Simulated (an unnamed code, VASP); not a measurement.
Si5S: VASP beside the unnamed code

Contents of INCAR:

```
ALGO     = Normal         # electronic algorithm
EDIFF    = 1E-7           # SCF threshold, eV
EDIFFG   = -0.04          # ionic threshold
ENCUT    = 600            # plane-wave cutoff, eV
GGA      = PE             # functional
IBRION   = 2              # ionic algorithm
ISIF     = 3              # what is computed and relaxed
ISMEAR   = 0              # smearing method
LASPH    = True           # aspherical terms in the spheres
LCHARG   = False          # write CHGCAR
LREAL    = False          # projectors in reciprocal space
LWAVE    = False          # write WAVECAR
NELM     = 60             # most SCF steps
NSW      = 90             # ionic steps
PREC     = Accurate       # precision mode
SIGMA    = 0.1            # smearing width, eV
```

Contents of KPOINTS:

```
k-points
0
Gamma
  6 6 4
```

POSCAR

```
Si5S
1.0
    5.1498628400      0.0000000000      0.0000000000
   -2.5749314200      4.4599120500      0.0000000000
    0.0000000000      0.0000000000      4.7210618400
Si S
5 1
Direct
    0.3333333300      0.6666666700      0.5000000000
    0.6666666700      0.3333333300      0.5000000000
    0.3333333300      0.6666666700      0.0000000000
    0.6666666700      0.3333333300      0.0000000000
    0.0000000000      0.0000000000      0.0000000000
    0.0000000000      0.0000000000      0.5000000000
```

Input for the unnamed code:

```yaml
crystal:
  lattice:
    - [5.14986284, 0.0, 0.0]
    - [-2.57493142, 4.45991205, 0.0]
    - [0.0, 0.0, 4.72106184]
  atoms:
    - { symbol: Si, position: [0.33333333, 0.66666667, 0.5] }
    - { symbol: Si, position: [0.66666667, 0.33333333, 0.5] }
    - { symbol: Si, position: [0.33333333, 0.66666667, 0.0] }
    - { symbol: Si, position: [0.66666667, 0.33333333, 0.0] }
    - { symbol: Si, position: [0.0, 0.0, 0.0] }
    - { symbol: S, position: [0.0, 0.0, 0.5] }
basis:
  ecutwfc: 420
kpoints:
  mp_grid: { grid: [6, 6, 4] }
hamiltonian:
  xc: pbe
scf:
  occupations: { method: gaussian, width: 0.1 }
  lower_state_search: "off"
output:
  forces: true
  stress: true
  eigenvalues: true
relax:
  adjacent_minimum: "off"
  f_tol: 0.04
  max_steps: 70
  cell: { stress_tol: 0.4 }
```

Alike in both runs: task relaxation of cell and atoms; functional PBE; k mesh 6 × 6 × 4; occupations gaussian, width 0.1 eV; no spin polarisation.

|  | VASP | unnamed code |
| --- | --- | --- |
| version | VASP 6.6.1 | unnamed code |
| potentials or method | VASP PAW PBE potentials, release 64 (Si, S) | scalar-relativistic, plane waves, PAW |
| plane-wave cutoff (eV) | 600 | 420 |
| valence electrons in the cell | 26 | 26 |

```csv
,VASP,unnamed code,unnamed code less VASP
"gap on the k mesh at the Fermi level, each at its own relaxed structure (eV)",none,none,-
relaxed volume (Å³/atom),15.20,15.17,-0.024
relaxed length of the cell vector where the two differ most in proportion (Å),4.605,4.600,-0.0058
```

A gap of «none» marks a metal or a gap that the smearing closes.

Noted on VASP's run: the volume moved by over 15 %.

Cost of the runs:

- unnamed code: 10 s of wall time on 1 thread of an Intel Xeon 6975P-C (Granite Rapids), started by `dft run input.yaml --threads 1 --pin off --max-ram 2560MiB --backend cpu --events-out ev --progress --plain --runs-dir out`.

Each run was timed once on a shared host, so it is rough. The unnamed code's time covers its whole relaxation, of 6 steps. The unnamed code was a development build.
